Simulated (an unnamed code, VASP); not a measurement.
# As: VASP beside the unnamed code

```xyz
4
Lattice="-2.7483 2.7483 2.7483 2.7483 -2.7483 2.7483 2.7483 2.7483 -2.7483" Properties=species:S:1:pos:R:3 pbc="T T T"
As    0.3941    0.3941    0.3941
As   -0.3941    2.3542    0.3941
As    2.3542    0.3941   -0.3941
As    0.3941   -0.3941    2.3542
```

Alike in both runs: task relaxation of cell and atoms; functional PBE; k mesh 4 × 4 × 4; occupations gaussian, width 0.1 eV; no spin polarisation.

|  | VASP | unnamed code |
| --- | --- | --- |
| version | VASP 6.6.1 | unnamed code |
| potentials or method | VASP PAW PBE potentials, release 64 (As) | scalar-relativistic, plane waves, PAW |
| plane-wave cutoff (eV) | 600 | 420 |
| valence electrons in the cell | 20 | 60 |

|  | VASP | unnamed code | unnamed code less VASP |
| --- | --- | --- | --- |
| gap on the k mesh at the Fermi level, each at its own relaxed structure (eV) | 1.40 | 1.41 | +0.004 |
| relaxed volume (Å³/atom) | 24.22 | 24.13 | -0.087 |
| relaxed length of the cell vector where the two differ most in proportion (Å) | 5.011 | 5.005 | -0.0060 |

VASP's potentials hold 20 valence electrons a cell and the unnamed code's 60, so a difference there can come from the potentials and not from the codes.

Noted on VASP's run: the volume moved by over 15 %.

Cost of the runs:

- unnamed code: 22 s of wall time on 1 thread of an Intel Xeon at 2.5 GHz (Skylake/Cascade Lake), started by `dft run input.yaml --threads 1 --pin off --max-ram 2560MiB --backend cpu --events-out ev --progress --plain --runs-dir out`.

Each run was timed once on a host shared with other jobs, which can slow it. The unnamed code's time covers its whole relaxation, of 5 steps. The unnamed code was a development build. These times show the scale of the cost.
